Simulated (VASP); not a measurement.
# NaH20ClO10 in VASP: single point with LDA

Aim: the single point of NaH20ClO10 with LDA.

Program: VASP 6.6.1. These are calculated values, not measurements. Logs are shortened: lines on timing, memory, paths and dates and some standing lists are left out, and cuts for length are marked.

## (1) The cell of the first run

The cell holds a disordered packing, 32 atoms: a = 7.233 Å, b = 7.233 Å, c = 7.233 Å, α = 90.00°, β = 90.00°, γ = 90.00°.

## (2) Single point, LDA

Input file INCAR:

```
PREC = Accurate ; ENCUT = 840
EDIFF = 1E-6 ; ISMEAR = -1
SIGMA = 0.02 ; LREAL = Auto
LASPH = T ; NELM = 120
ALGO = Normal ; ISIF = 2
LWAVE = F ; LCHARG = F
NBANDS = 70 ; GGA_COMPAT = F
```

Input file KPOINTS:

```
regular mesh
0
Gamma
  1 1 1
```

Input file POSCAR:

```
NaH20ClO10
1.0
    7.2329760000      0.0000000000      0.0000000000
    0.0000000000      7.2329760000      0.0000000000
    0.0000000000      0.0000000000      7.2329760000
O H Na Cl
10 20 1 1
Direct
    0.2217897585      0.6054769157      0.2989364267
    0.9916388496      0.4006926056      0.6593551534
    0.7602264960      0.1554546842      0.5028497260
    0.3908488014     -0.0298770520      0.5354918916
    0.5613180522      0.7995878875      0.9152249365
    0.1899494758      0.1664598362      1.0960495376
    0.8723380252      0.6253166055      0.3702487054
    0.2867284504      0.6196895994      0.7013019261
    0.4815445261      0.2991161591      0.7195655011
    0.5791806858      0.8002929914      0.2793732483
    0.0841009289      0.6089886099      0.3167714092
    0.2581095250      0.4867291140      0.2408413909
    0.9305989678      0.5052277237      0.5996148750
    0.9203127454      0.2892723548      0.6168968347
    0.7168971665      0.1761515592      0.3777145120
    0.6846006402      0.2363619069      0.5818628459
    0.3996142114      0.0891610867      0.6061820197
    0.5133848087     -0.0310660508      0.4719219309
    0.5439669646      0.9114505565      0.8495396639
    0.4772724256      0.7101226383      0.8610425363
    0.3084069407      0.2523027866      1.0924825411
    0.1320065212      0.1900739060      0.9765275040
    0.7794855119      0.7309024667      0.3533676871
    0.7992007716      0.5254960061      0.2987981710
    0.2985907875      0.7058920146      0.5991448057
    0.1850552248      0.5288417935      0.6669730412
    0.4210161903      0.4234494902      0.6837711061
    0.5309018031      0.3064437100      0.8457099816
    0.5730283081      0.7919699996      0.1434679169
    0.4972088944      0.7015369607      0.3281222003
    0.2401224613      0.9045377726      0.2448093288
    0.5690050679      0.3684928583      0.1249416561
```

Potentials or basis: VASP PAW LDA potentials, release 64 (O, H, Na_sv, Cl).

Run with:

```bash
cat potpaw_LDA.64/O/POTCAR potpaw_LDA.64/H/POTCAR potpaw_LDA.64/Na_sv/POTCAR potpaw_LDA.64/Cl/POTCAR > POTCAR
mpirun -np 1 vasp_gam > vasp.out
```

OUTCAR:

```text
PREC = Accurate
   ENCUT = 840
   EDIFF = 1E-6
   ISMEAR = -1
   LREAL = Auto
   LASPH = T
   NELM = 120
   ISIF = 2

 ion  position               nearest neighbor table
   1  0.222  0.605  0.299-  12 0.99  11 1.00
   2  0.992  0.401  0.659-  13 0.98  14 1.00
   3  0.760  0.155  0.503-  15 0.97  16 0.98
   4  0.391  0.970  0.535-  18 1.00  17 1.00
   5  0.561  0.800  0.915-  19 0.95  20 0.97
   6  0.190  0.166  0.096-  22 0.98  21 1.06
   7  0.872  0.625  0.370-  23 1.02  24 1.03
   8  0.287  0.620  0.701-  25 0.97  26 1.02
   9  0.482  0.299  0.720-  28 0.98  27 1.03
  10  0.579  0.800  0.279-  29 0.99  30 0.99
  11  0.084  0.609  0.317-   1 1.00
  12  0.258  0.487  0.241-   1 0.99
  13  0.931  0.505  0.600-   2 0.98
  14  0.920  0.289  0.617-   2 1.00
  15  0.717  0.176  0.378-   3 0.97
  16  0.685  0.236  0.582-   3 0.98
[... 12 lines left out ...]
  29  0.573  0.792  0.143-  10 0.99
  30  0.497  0.702  0.328-  10 0.99
  31  0.240  0.905  0.245-
  32  0.569  0.368  0.125-

  LATTYP: Found a simple cubic cell.
 ALAT       =     7.2329760000

  Lattice vectors:

 A1 = (   7.2329760000,   0.0000000000,   0.0000000000)
 A2 = (   0.0000000000,   7.2329760000,   0.0000000000)
 A3 = (   0.0000000000,   0.0000000000,   7.2329760000)

Analysis of symmetry for initial positions (statically):
=====================================================================
 Subroutine PRICEL returns:
 Original cell was already a primitive cell.

 Routine SETGRP: Setting up the symmetry group for a
 simple cubic supercell.

 Subroutine GETGRP returns: Found  1 space group operations
 (whereof  1 operations were pure point group operations)
 out of a pool of 48 trial point group operations.

The static configuration has the point symmetry C_1 .

Analysis of symmetry for dynamics (positions and initial velocities):
=====================================================================
 Subroutine PRICEL returns:
 Original cell was already a primitive cell.

 Routine SETGRP: Setting up the symmetry group for a
 simple cubic supercell.

 Subroutine GETGRP returns: Found  1 space group operations
 (whereof  1 operations were pure point group operations)
 out of a pool of 48 trial point group operations.

The dynamic configuration has the point symmetry C_1 .

 Subroutine INISYM returns: Found  1 space group operations
 (whereof  1 operations are pure point group operations),
 and found     1 'primitive' translations

----------------------------------------------------------------------------------------

                                     Primitive cell

  volume of cell :     378.4000

  direct lattice vectors                    reciprocal lattice vectors
     7.232976000  0.000000000  0.000000000     0.138255678  0.000000000  0.000000000
     0.000000000  7.232976000  0.000000000     0.000000000  0.138255678  0.000000000
     0.000000000  0.000000000  7.232976000     0.000000000  0.000000000  0.138255678

  length of vectors
     7.232976000  7.232976000  7.232976000     0.138255678  0.138255678  0.138255678

  position of ions in fractional coordinates (direct lattice)
     0.221789759  0.605476916  0.298936427
     0.991638850  0.400692606  0.659355153
     0.760226496  0.155454684  0.502849726
     0.390848801  0.970122948  0.535491892
     0.561318052  0.799587888  0.915224937
     0.189949476  0.166459836  0.096049538
[... 24 lines left out ...]
     0.240122461  0.904537773  0.244809329
     0.569005068  0.368492858  0.124941656

  ion indices of the primitive-cell ions
   primitive index   ion index
                 1           1
                 2           2
                 3           3
                 4           4
                 5           5
                 6           6
[... 24 lines left out ...]
                31          31
                32          32

----------------------------------------------------------------------------------------

 KPOINTS: regular mesh

Automatic generation of k-mesh.
 Grid dimensions read from file:
 generate k-points for:    1    1    1

 Generating k-lattice:

  Cartesian coordinates                     Fractional coordinates (reciprocal lattice)
     0.138255678  0.000000000  0.000000000     1.000000000  0.000000000  0.000000000
     0.000000000  0.138255678  0.000000000     0.000000000  1.000000000  0.000000000
     0.000000000  0.000000000  0.138255678     0.000000000  0.000000000  1.000000000

  Length of vectors
     0.138255678  0.138255678  0.138255678

  Shift w.r.t. Gamma in fractional coordinates (k-lattice)
     0.000000000  0.000000000  0.000000000

 Subroutine IBZKPT returns following result:
 ===========================================

 Found      1 irreducible k-points:

 Following reciprocal coordinates:
            Coordinates               Weight
  0.000000  0.000000  0.000000      1.000000
   k-points           NKPTS =      1   k-points in BZ     NKDIM =      1   number of bands    NBANDS=     70
   number of dos      NEDOS =    301   number of ions     NIONS =     32
   total plane-waves  NPLWV = 343000
   dimension x,y,z NGX =    70 NGY =   70 NGZ =   70
   dimension x,y,z NGXF=   140 NGYF=  140 NGZF=  140
   ions per type =              10  20   1   1
   NGX,Y,Z   is equivalent  to a cutoff of  16.09, 16.09, 16.09 a.u.
   NGXF,Y,Z  is equivalent  to a cutoff of  32.18, 32.18, 32.18 a.u.
 SYSTEM =  unknown system
   PREC   = accura    normal or accurate (medium, high low for compatibility)
   ISTART =      0    job   : 0-new  1-cont  2-samecut
   ICHARG =      2    charge: 1-file 2-atom 10-const
   ISPIN  =      1    spin polarized calculation?
   LNONCOLLINEAR =      F non collinear calculations
   LSORBIT =      F    spin-orbit coupling
   LASPH  =      T    aspherical Exc in radial PAW
   ENCUT  =  840.0 eV  61.74 Ry    7.86 a.u.  17.09 17.09 17.09*2*pi/ulx,y,z
   NELM   =    120;   NELMIN=  2; NELMDL= -5     # of ELM steps
   EDIFF  = 0.1E-05   stopping-criterion for ELM
   LREAL  =      T    real-space projection
   EDIFFG = 0.1E-04   stopping-criterion for IOM
   NSW    =      0    number of steps for IOM
   IBRION =     -1    ionic relax: 0-MD 1-quasi-New 2-CG
   NFREE  =      0    steps in history (QN), initial steepest desc. (CG)
   ISIF   =      2    stress and relaxation
   ISYM   =      2    0-nonsym 1-usesym 2-fastsym
   POTIM  = 0.5000    time-step for ionic-motion
   TEBEG  =    0.0;   TEEND  =   0.0 temperature during run
   PSTRESS=    0.0 pullay stress
   NELECT =      96.0000    total number of electrons
   NUPDOWN=      -1.0000    fix difference up-down
   EMIN   =  10.00;   EMAX   =-10.00  energy-range for DOS
   EFERMI =   0.00;   METHOD = LEGACY
   ISMEAR =    -1;   SIGMA  =   0.02  broadening in eV -4-tet -1-fermi 0-gaus
   EFERMI_NEDOS =   21; number of points for ismear=-14 and -15
   IALGO  =     38    algorithm
   IMIX   =      4    mixing-type and parameters
     AMIX     =   0.40;   BMIX     =  1.00
     AMIX_MAG =   1.60;   BMIX_MAG =  1.00
  volume/ion in A,a.u.               =      11.82        79.80
  Fermi-wavevector in a.u.,A,eV,Ry     =   1.036370  1.958456 14.613515  1.074063
  Thomas-Fermi vector in A             =   2.170758
   LORBIT       =      0    0 simple, 1 ext, 2 COOP (PROOUT), +10 PAW based schemes
   GGA     = CA    functional components
   LHFCALC =     F    Hartree Fock is set to
   AEXX    =    0.0000 exact exchange contribution
   IVDW    =     0    specifies the selected vdW correction
   LEPSILON=     F    determine dielectric tensor
   LRPA    =     F    only Hartree local field effects (RPA)
 non-spin polarized calculation
  energy-cutoff  :      840.00
  volume of cell :      378.40
 maximum number of plane-waves:     10432
 NGX is ok and might be reduce to    70

 number of electron      96.0000000 magnetization

 Free energy of the ion-electron system (eV)
  ---------------------------------------------------
  ext. energy  EPLUGINS =         0.00000000
  ---------------------------------------------------
  free energy    TOTEN  =      -162.15114041 eV

  energy without entropy =     -162.15114041  energy(sigma->0) =     -162.15114041

 E-fermi :  -3.0666     XC(G=0):  -7.0134

 val. band max:       -3.6032192194   @ k =   0.0000   0.0000   0.0000
 cond. band min:       0.6812223832   @ k =   0.0000   0.0000   0.0000
 fundamental gap:      4.2844416026
 Fermi energy:        -3.0666489064

 k-point     1 :       0.0000    0.0000    0.0000
  band No.  band energies     occupation
      1     -52.0502      2.00000
      2     -24.6664      2.00000
      3     -24.6364      2.00000
      4     -24.6143      2.00000
      5     -22.7144      2.00000
      6     -22.2610      2.00000
[... 52 lines left out ...]
     59       5.3184      0.00000
     60       5.3940      0.00000
 [bands above 60 left out]

------------------------ aborting loop because EDIFF is reached ----------------------------------------

  FORCE on cell =-STRESS in cart. coord.  units (eV):
  Direction    XX          YY          ZZ          XY          YZ          ZX
  --------------------------------------------------------------------------------------
  -------------------------------------------------------------------------------------
  Total       -3.8798974     -3.8391095      0.4045854     -3.0335527     -1.8178398     -1.5728450
  in kB      -16.4278132    -16.2551138      1.7130486    -12.8443180     -7.6968873     -6.6595587
  external PRESSURE =     -10.3232928 kB  Pullay stress =       0.0000000 kB

 VOLUME and BASIS-vectors are now :
 -----------------------------------------------------------------------------
  energy-cutoff  :      840.00
  volume of cell :      378.40
      direct lattice vectors                 reciprocal lattice vectors
     7.232976000  0.000000000  0.000000000     0.138255678  0.000000000  0.000000000
     0.000000000  7.232976000  0.000000000     0.000000000  0.138255678  0.000000000
     0.000000000  0.000000000  7.232976000     0.000000000  0.000000000  0.138255678

 POSITION                                       TOTAL-FORCE (eV/Angst)
 -----------------------------------------------------------------------------------
      1.60420      4.37940      2.16220         0.661330     -0.154075     -0.267327
      7.17250      2.89820      4.76910         0.306718     -0.387462      0.501339
      5.49870      1.12440      3.63710         0.557542     -0.478839      0.497353
      2.82700      7.01688      3.87320         0.401327      0.438965     -0.059777
      4.06000      5.78340      6.61980         0.622427     -0.831373      1.489282
      1.37390      1.20400      0.69472         1.577844      1.204051     -0.154763
[... 24 lines left out ...]
      1.73680      6.54250      1.77070         0.185497      0.335686      0.105085
      4.11560      2.66530      0.90370        -0.126123     -0.076020      0.285216
 -----------------------------------------------------------------------------------
    total drift:                               -0.007386     -0.004737      0.000420

  FREE ENERGIE OF THE ION-ELECTRON SYSTEM (eV)
  ---------------------------------------------------
  free  energy   TOTEN  =      -162.1511404116 eV

  energy  without entropy=     -162.1511404116  energy(sigma->0) =     -162.15114041
```

Run time: 56 s. Hardware: 1 thread of AMD EPYC 7R13 (Zen 3), shared host; peak memory 0.48 GiB.

What came out:

* Free energy: -162.1511 eV
* Pressure: -1.0 GPa
* Largest force: 1.991 eV/Å
* Band gap on the k mesh: 4.28 eV

Forces in eV/Å, atoms in the order of the input:
```
O    0.661 -0.154 -0.267
O    0.307 -0.387  0.501
O    0.558 -0.479  0.497
O    0.401  0.439 -0.060
O    0.622 -0.831  1.489
O    1.578  1.204 -0.155
O   -1.151 -0.857 -0.683
O    0.091 -1.039  0.272
O   -0.342  0.170 -1.448
O   -0.321  0.092  1.310
H   -0.484 -0.281  0.161
H   -0.048  0.485  0.210
H   -0.451  0.311 -0.489
H    0.558  0.324 -0.384
H   -0.144  0.410 -0.805
H   -1.092  0.139  0.318
H   -0.238 -0.014  0.137
H   -0.307 -0.289  0.054
H   -0.252  1.339 -0.913
H   -0.716 -0.573 -0.484
H   -1.036 -1.207  0.160
H   -0.177  0.048 -0.089
H    0.233 -0.367 -0.060
H    0.840  0.831  0.637
H    0.109  0.562 -0.387
H    0.027  0.133  0.353
H    0.430 -0.677  0.760
H   -0.010  0.431  0.658
H    0.137 -0.072 -1.365
H    0.157  0.050 -0.321
Na   0.185  0.336  0.105
Cl  -0.126 -0.076  0.285
```

Caveat: the k points lie up to 0.87 Å⁻¹ apart.
